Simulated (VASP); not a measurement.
# Nd3Si2I (P-4m2) in VASP: single point with PBE

Aim: the single point of Nd3Si2I with PBE.

All numbers are computed with VASP 6.6.1; they aren't measurements. Logs are shortened: lines on timing, memory, paths and dates and some standing lists are left out, and cuts for length are marked.

## 1. The cell of the first run

The structure is tetragonal, space group P-4m2 (No. 115). The conventional cell has a = 4.379 Å, b = 4.379 Å, c = 8.633 Å, α = 90.00°, β = 90.00°, γ = 90.00°. Nd (site symmetry -4m2) has 4 I at 3.10 Å and 4 Si at 3.38 Å and 4 Nd at 3.77 Å within 4.1 Å. Nd (site symmetry 2mm) has 5 Si at 2.99 to 3.14 Å and 6 Nd at 3.77 to 3.97 Å and 2 I at 3.77 Å within 4.0 Å. Within 3.9 Å of Si (site symmetry 2mm) lie 7 Nd at 2.99 to 3.38 Å and 2 I at 3.38 Å. Within 4.1 Å of I (site symmetry -4m2) lie 8 Nd at 3.10 to 3.77 Å and 4 Si at 3.38 Å.

The cell was generated, and may not be a known phase.

## 2. Single point, PBE

File INCAR:

```
SYSTEM = Nd3Si2I
PREC = Accurate
ENCUT = 500
EDIFF = 1E-6
ISMEAR = 0
SIGMA = 0.1
LREAL = .FALSE.
LASPH = .TRUE.
NELM = 200
ALGO = Normal
ISIF = 2
LWAVE = .FALSE.
LCHARG = .TRUE.
GGA = PE
LELF = .TRUE.
LVHAR = .TRUE.
NBANDS = 33
GGA_COMPAT = .FALSE.
LMAXMIX = 6
```

File KPOINTS:

```
regular mesh
0
G
  8 8 4
  0 0 0
```

File POSCAR:

```
Nd3Si2I
1.0
    4.3786614197      0.0000000000      0.0000000000
    0.0000000000      4.3786614197      0.0000000000
    0.0000000000      0.0000000000      8.6333016627
Nd Si I
3 2 1
Direct
    0.5000000000      0.5000000000      0.0000000000
    0.0000000000      0.5000000000      0.3560928284
    0.5000000000      0.0000000000      0.6439071716
    0.0000000000      0.5000000000      0.7020187731
    0.5000000000      0.0000000000      0.2979812269
    0.0000000000      0.0000000000      0.0000000000
```

Potentials or basis: VASP PAW PBE potentials, release 64 (Nd_3, Si, I), 4f in core.

Run with:

```console
> cat potpaw_PBE.64/Nd_3/POTCAR potpaw_PBE.64/Si/POTCAR potpaw_PBE.64/I/POTCAR > POTCAR
> mpirun -np 1 vasp_std > vasp.out
```

OUTCAR:

```text
SYSTEM = Nd3Si2I
   PREC = Accurate
   ENCUT = 500
   EDIFF = 1E-6
   ISMEAR = 0
   LREAL = .FALSE.
   LASPH = .TRUE.
   NELM = 200
   ISIF = 2
   GGA = PE

 ion  position               nearest neighbor table
   1  0.500  0.500  0.000-   6 3.10   6 3.10   6 3.10   6 3.10   5 3.38   4 3.38   4 3.38   5 3.38
                             2 3.77   3 3.77   3 3.77   2 3.77
   2  0.000  0.500  0.356-   4 2.99   5 3.14   5 3.14   5 3.14   5 3.14   1 3.77   1 3.77
   3  0.500  0.000  0.644-   5 2.99   4 3.14   4 3.14   4 3.14   4 3.14   1 3.77   1 3.77
   4  0.000  0.500  0.702-   2 2.99   3 3.14   3 3.14   3 3.14   3 3.14   1 3.38   1 3.38
   5  0.500  0.000  0.298-   3 2.99   2 3.14   2 3.14   2 3.14   2 3.14   1 3.38   1 3.38
   6  0.000  0.000  0.000-   1 3.10   1 3.10   1 3.10   1 3.10

  LATTYP: Found a simple tetragonal cell.
 ALAT       =     4.3786614197
 C/A-ratio  =     1.9716760067

  Lattice vectors:

 A1 = (   4.3786614197,   0.0000000000,   0.0000000000)
 A2 = (   0.0000000000,   4.3786614197,   0.0000000000)
 A3 = (   0.0000000000,   0.0000000000,   8.6333016627)

Analysis of symmetry for initial positions (statically):
=====================================================================
 Subroutine PRICEL returns:
 Original cell was already a primitive cell.

 Routine SETGRP: Setting up the symmetry group for a
 simple tetragonal supercell.

 Subroutine GETGRP returns: Found  8 space group operations
 (whereof  8 operations were pure point group operations)
 out of a pool of 16 trial point group operations.

The static configuration has the point symmetry D_2d.

Analysis of symmetry for dynamics (positions and initial velocities):
=====================================================================
 Subroutine PRICEL returns:
 Original cell was already a primitive cell.

 Routine SETGRP: Setting up the symmetry group for a
 simple tetragonal supercell.

 Subroutine GETGRP returns: Found  8 space group operations
 (whereof  8 operations were pure point group operations)
 out of a pool of 16 trial point group operations.

The dynamic configuration has the point symmetry D_2d.

 Subroutine INISYM returns: Found  8 space group operations
 (whereof  8 operations are pure point group operations),
 and found     1 'primitive' translations

----------------------------------------------------------------------------------------

                                     Primitive cell

  volume of cell :     165.5235

  direct lattice vectors                    reciprocal lattice vectors
     4.378661420  0.000000000  0.000000000     0.228380298  0.000000000  0.000000000
     0.000000000  4.378661420  0.000000000     0.000000000  0.228380298  0.000000000
     0.000000000  0.000000000  8.633301663     0.000000000  0.000000000  0.115830541

  length of vectors
     4.378661420  4.378661420  8.633301663     0.228380298  0.228380298  0.115830541

  position of ions in fractional coordinates (direct lattice)
     0.500000000  0.500000000  0.000000000
     0.000000000  0.500000000  0.356092828
     0.500000000  0.000000000  0.643907172
     0.000000000  0.500000000  0.702018773
     0.500000000  0.000000000  0.297981227
     0.000000000  0.000000000  0.000000000

  ion indices of the primitive-cell ions
   primitive index   ion index
                 1           1
                 2           2
                 3           3
                 4           4
                 5           5
                 6           6

----------------------------------------------------------------------------------------

 KPOINTS: regular mesh

Automatic generation of k-mesh.
 Grid dimensions read from file:
 generate k-points for:    8    8    4

 Generating k-lattice:

  Cartesian coordinates                     Fractional coordinates (reciprocal lattice)
     0.028547537  0.000000000  0.000000000     0.125000000  0.000000000  0.000000000
     0.000000000  0.028547537  0.000000000     0.000000000  0.125000000  0.000000000
     0.000000000  0.000000000  0.028957635     0.000000000  0.000000000  0.250000000

  Length of vectors
     0.028547537  0.028547537  0.028957635

  Shift w.r.t. Gamma in fractional coordinates (k-lattice)
     0.000000000  0.000000000  0.000000000

 Subroutine IBZKPT returns following result:
 ===========================================

 Found     45 irreducible k-points:

 Following reciprocal coordinates:
            Coordinates               Weight
  0.000000  0.000000  0.000000      1.000000
  0.125000  0.000000  0.000000      4.000000
  0.250000  0.000000  0.000000      4.000000
  0.375000  0.000000  0.000000      4.000000
  0.500000  0.000000  0.000000      2.000000
  0.125000  0.125000  0.000000      4.000000
[... 16 lines left out ...]
  0.375000  0.125000  0.250000     16.000000
  0.500000  0.125000  0.250000      8.000000
 [... further k-points ...]
   k-points           NKPTS =     45   k-points in BZ     NKDIM =     45   number of bands    NBANDS=     33
   number of dos      NEDOS =    301   number of ions     NIONS =      6
   total plane-waves  NPLWV =  65536
   dimension x,y,z NGX =    32 NGY =   32 NGZ =   64
   dimension x,y,z NGXF=    64 NGYF=   64 NGZF=  128
   ions per type =               3   2   1
   NGX,Y,Z   is equivalent  to a cutoff of  12.15, 12.15, 12.32 a.u.
   NGXF,Y,Z  is equivalent  to a cutoff of  24.30, 24.30, 24.65 a.u.
 SYSTEM =  Nd3Si2I
   PREC   = accura    normal or accurate (medium, high low for compatibility)
   ISTART =      0    job   : 0-new  1-cont  2-samecut
   ICHARG =      2    charge: 1-file 2-atom 10-const
   ISPIN  =      1    spin polarized calculation?
   LNONCOLLINEAR =      F non collinear calculations
   LSORBIT =      F    spin-orbit coupling
   LASPH  =      T    aspherical Exc in radial PAW
   ENCUT  =  500.0 eV  36.75 Ry    6.06 a.u.   7.98  7.98 15.74*2*pi/ulx,y,z
   NELM   =    200;   NELMIN=  2; NELMDL= -5     # of ELM steps
   EDIFF  = 0.1E-05   stopping-criterion for ELM
   LREAL  =      F    real-space projection
   EDIFFG = 0.1E-04   stopping-criterion for IOM
   NSW    =      0    number of steps for IOM
[... 5 lines left out ...]
   TEBEG  =    0.0;   TEEND  =   0.0 temperature during run
   PSTRESS=    0.0 pullay stress
   NELECT =      48.0000    total number of electrons
   NUPDOWN=      -1.0000    fix difference up-down
   EMIN   =  10.00;   EMAX   =-10.00  energy-range for DOS
   EFERMI =   0.00;   METHOD = LEGACY
   ISMEAR =     0;   SIGMA  =   0.10  broadening in eV -4-tet -1-fermi 0-gaus
   EFERMI_NEDOS =   21; number of points for ismear=-14 and -15
   IALGO  =     38    algorithm
   IMIX   =      4    mixing-type and parameters
     AMIX     =   0.40;   BMIX     =  1.00
     AMIX_MAG =   1.60;   BMIX_MAG =  1.00
  volume/ion in A,a.u.               =      27.59       186.17
  Fermi-wavevector in a.u.,A,eV,Ry     =   1.083599  2.047706 15.975789  1.174187
  Thomas-Fermi vector in A             =   2.219669
   LORBIT       =      0    0 simple, 1 ext, 2 COOP (PROOUT), +10 PAW based schemes
   GGA     = PE    functional components
   LHFCALC =     F    Hartree Fock is set to
   AEXX    =    0.0000 exact exchange contribution
   IVDW    =     0    specifies the selected vdW correction
   LEPSILON=     F    determine dielectric tensor
   LRPA    =     F    only Hartree local field effects (RPA)
 non-spin polarized calculation
 Gauss-broadening in eV      SIGMA  =   0.10
  energy-cutoff  :      500.00
  volume of cell :      165.52
 maximum number of plane-waves:      4272
 NGX is ok and might be reduce to    32
   NGX = 15   NGY = 15   NGZ = 31

 number of electron      48.0000001 magnetization

 Free energy of the ion-electron system (eV)
  ---------------------------------------------------
  ext. energy  EPLUGINS =         0.00000000
  ---------------------------------------------------
  free energy    TOTEN  =       -29.67110326 eV

  energy without entropy =      -29.66188758  energy(sigma->0) =      -29.66649542

 E-fermi :   5.2447     XC(G=0):  -9.9374

 val. band max:        5.2355933291   @ k =   0.1250   0.1250   0.5000
 cond. band min:       5.2783312257   @ k =   0.5000   0.2500   0.0000
 fundamental gap:      0.0427378966
 Fermi energy:         5.2447387321

 k-point     1 :       0.0000    0.0000    0.0000
  band No.  band energies     occupation
      1     -33.2492      2.00000
      2     -32.5325      2.00000
      3     -32.5023      2.00000
      4     -14.5212      2.00000
      5     -14.5212      2.00000
      6     -14.3421      2.00000
[... 25 lines left out ...]
     32       7.0995      0.00000
     33       7.2775      0.00000

 k-point     2 :       0.1250    0.0000    0.0000
  band No.  band energies     occupation
      1     -33.2483      2.00000
      2     -32.5307      2.00000
      3     -32.5029      2.00000
      4     -14.5690      2.00000
      5     -14.5151      2.00000
      6     -14.3396      2.00000
[... 25 lines left out ...]
     32       7.0985      0.00000
     33       7.4936      0.00000

 k-point     3 :       0.2500    0.0000    0.0000
  band No.  band energies     occupation
      1     -33.2461      2.00000
      2     -32.5260      2.00000
      3     -32.5047      2.00000
      4     -14.6773      2.00000
      5     -14.5004      2.00000
      6     -14.3346      2.00000
[... 25 lines left out ...]
     32       7.9158      0.00000
     33       8.1393      0.00000

 k-point     4 :       0.3750    0.0000    0.0000
  band No.  band energies     occupation
      1     -33.2439      2.00000
      2     -32.5196      2.00000
      3     -32.5081      2.00000
      4     -14.7776      2.00000
      5     -14.4856      2.00000
      6     -14.3308      2.00000
[... 25 lines left out ...]
     32       8.5044      0.00000
     33       8.6401      0.00000

 k-point     5 :       0.5000    0.0000    0.0000
  band No.  band energies     occupation
      1     -33.2430      2.00000
      2     -32.5133      2.00000
      3     -32.5131      2.00000
      4     -14.8172      2.00000
      5     -14.4794      2.00000
      6     -14.3296      2.00000
[... 604 lines left out ...]
 k-point    22 :       0.2500    0.1250    0.2500
  band No.  band energies     occupation
      1     -33.2452      2.00000
      2     -32.5248      2.00000
      3     -32.5046      2.00000
      4     -14.6673      2.00000
      5     -14.5346      2.00000
      6     -14.3277      2.00000
[... 25 lines left out ...]
     32       7.9344      0.00000
     33       8.3219      0.00000

 k-point    23 :       0.3750    0.1250    0.2500
  band No.  band energies     occupation
      1     -33.2430      2.00000
      2     -32.5187      2.00000
      3     -32.5078      2.00000
      4     -14.7605      2.00000
      5     -14.5164      2.00000
      6     -14.3178      2.00000
[... 25 lines left out ...]
     32       8.4084      0.00000
     33       8.6407      0.00000

 k-point    24 :       0.5000    0.1250    0.2500
  band No.  band energies     occupation
      1     -33.2421      2.00000
      2     -32.5127      2.00000
      3     -32.5125      2.00000
      4     -14.7978      2.00000
      5     -14.5085      2.00000
      6     -14.3141      2.00000
[... 25 lines left out ...]
     32       8.8470      0.00000
     33       8.8918      0.00000

 [... further k-points ...]

------------------------ aborting loop because EDIFF is reached ----------------------------------------

  FORCE on cell =-STRESS in cart. coord.  units (eV):
  Direction    XX          YY          ZZ          XY          YZ          ZX
  --------------------------------------------------------------------------------------
  -------------------------------------------------------------------------------------
  Total        0.1878089      0.1878089      0.1027002      0.0000000      0.0000000      0.0000000
  in kB        1.8178875      1.8178875      0.9940816      0.0000000      0.0000000      0.0000000
  external PRESSURE =       1.5432855 kB  Pullay stress =       0.0000000 kB

 VOLUME and BASIS-vectors are now :
 -----------------------------------------------------------------------------
  energy-cutoff  :      500.00
  volume of cell :      165.52
      direct lattice vectors                 reciprocal lattice vectors
     4.378661420  0.000000000  0.000000000     0.228380298  0.000000000  0.000000000
     0.000000000  4.378661420  0.000000000     0.000000000  0.228380298  0.000000000
     0.000000000  0.000000000  8.633301663     0.000000000  0.000000000  0.115830541

 POSITION                                       TOTAL-FORCE (eV/Angst)
 -----------------------------------------------------------------------------------
      2.18933      2.18933      0.00000         0.000000     -0.000000      0.000000
      0.00000      2.18933      3.07426         0.000000      0.000000     -0.005171
      2.18933      0.00000      5.55904        -0.000000      0.000000      0.005171
      0.00000      2.18933      6.06074         0.000000      0.000000      0.005422
      2.18933      0.00000      2.57256         0.000000      0.000000     -0.005422
      0.00000      0.00000      0.00000         0.000000      0.000000      0.000000
 -----------------------------------------------------------------------------------
    total drift:                                0.000000     -0.000000      0.000000

  FREE ENERGIE OF THE ION-ELECTRON SYSTEM (eV)
  ---------------------------------------------------
  free  energy   TOTEN  =       -29.6711032627 eV

  energy  without entropy=      -29.6618875764  energy(sigma->0) =      -29.66649542
```

Wall time 2.5 min (1 thread of Intel Xeon Platinum 8259CL at 2.50GHz (Skylake/Cascade Lake), shared host); peak memory 0.38 GiB.

What came out:

```
Free energy            : -29.6711 eV
Pressure               : 0.2 GPa
Largest force          : 0.005 eV/Å
Band gap on the k mesh : zero (bands 24 and 25 overlap by 0.80 eV)
```

Forces in eV/Å, atoms in the order of the input:
```
Nd   0.000  0.000  0.000
Nd   0.000  0.000 -0.005
Nd   0.000  0.000  0.005
Si   0.000  0.000  0.005
Si   0.000  0.000 -0.005
I    0.000  0.000  0.000
```

Stress tensor (GPa, compression positive):
```
0.18 0.00 0.00
0.00 0.18 0.00
0.00 0.00 0.10
```

Levels at points of the mesh, in eV from the Fermi level:
```tsv
k point	band 21	band 22	band 23	band 24	band 25	band 26	band 27	band 28
(0.00, 0.00, 0.00)	-0.76	-0.76	-0.53	0.24	0.57	0.87	0.87	1.00
(0.50, 0.00, 0.00)	-1.35	-1.25	-1.04	-0.51	0.82	1.38	1.56	1.67
(0.50, 0.50, 0.00)	-1.80	-1.07	-0.74	-0.33	0.20	0.70	2.02	2.61
(0.00, 0.00, 0.50)	-0.51	-0.51	-0.41	0.60	0.60	0.61	0.64	1.02
(0.50, 0.00, 0.50)	-1.24	-0.93	-0.78	-0.39	0.84	1.12	1.26	1.69
(0.50, 0.50, 0.50)	-0.93	-0.92	-0.83	-0.42	-0.03	1.04	1.04	1.80
```

Caveat: spin-orbit coupling is left out, which moves the levels of the heavy elements; the 4f electrons are frozen in the core, so they carry no moment and show no levels; the run has no spin polarisation.

The gap in the log of VASP goes by the Fermi energy; the results here count the filled bands.